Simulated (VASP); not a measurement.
Write the native input for VASP 6.6.1 that does the following.

| Quantity | Value |
| --- | --- |
| Task | single point |
| Functional | r2SCAN |
| Potentials or basis | VASP PAW PBE potentials, release 64 (Se) |
| Cutoff | 550 eV |
| k mesh | 6 × 6 × 4 |
| Occupations | gaussian, width 0.01 eV |
| Spin | no spin polarisation |
| Dipole correction | no |
| Further INCAR settings | ALGO = Normal; EDIFF = 1e-06; NBANDS = 16 |

The system is Se.

```
CELL_PARAMETERS angstrom
4.41313 0.00000 0.00000
-2.20656 3.82188 0.00000
0.00000 0.00000 5.05204
ATOMIC_POSITIONS crystal
Se 0.21721 0.00000 0.33333
Se 0.00000 0.21721 0.66667
Se 0.78279 0.78279 0.00000
```

This cell differs from its parent crystal: in-plane strain -0.02.

One way to write it, as run:

POSCAR

```
Se
1.0
    4.4131289139      0.0000000000      0.0000000000
   -2.2065644569      3.8218817496      0.0000000000
    0.0000000000      0.0000000000      5.0520360435
Se
3
Direct
    0.2172114877      0.0000000000      0.3333333333
    0.0000000000      0.2172114877      0.6666666667
    0.7827885123      0.7827885123      0.0000000000
```

INCAR.step1

```
SYSTEM = Se
  ALGO = Normal
  EDIFF = 1E-5
  ENCUT = 550
  GGA = PE
  GGA_COMPAT = .FALSE.
  ISMEAR = 0
  LASPH = .TRUE.
  LCHARG = .FALSE.
  LREAL = .FALSE.
  LWAVE = .TRUE.
  NBANDS = 16
  NELM = 120
  PREC = Accurate
  SIGMA = 0.01
```

INCAR.step2

```
SYSTEM = Se
  ALGO = Normal
  EDIFF = 1E-6
  ENCUT = 550
  GGA_COMPAT = .FALSE.
  ISIF = 2
  ISMEAR = 0
  ISTART = 1
  LASPH = .TRUE.
  LCHARG = .FALSE.
  LMIXTAU = .TRUE.
  LREAL = .FALSE.
  LWAVE = .FALSE.
  METAGGA = R2SCAN
  NBANDS = 16
  NELM = 120
  PREC = Accurate
  SIGMA = 0.01
```

KPOINTS

```
k-points
0
G
  6 6 4
  0 0 0
```

Potentials or basis: VASP PAW PBE potentials, release 64 (Se).

Run with:

```console
$ cat potpaw_PBE.64/Se/POTCAR > POTCAR
$ cp INCAR.step1 INCAR
$ mpirun -np 1 vasp_std > vasp.out
$ cp INCAR.step2 INCAR
$ mpirun -np 1 vasp_std > vasp.out
```

Results of the run:

| Item | Value |
| --- | --- |
| Pressure | 0.8 GPa |
| Largest force | 0.251 eV/Å |
| Band gap on the k mesh | 1.11 eV (least direct gap 1.32 eV) |

Caveat: the cell differs from its parent crystal (in-plane strain -0.02); the PAW data sets were made with another functional, which shifts forces and pressure a little.

Run time: 110 s on 1 thread of Intel(R) Xeon(R) Platinum 8259CL CPU @ 2.50GHz (Skylake/Cascade Lake), with other jobs on the host, peak memory 0.23 GiB.
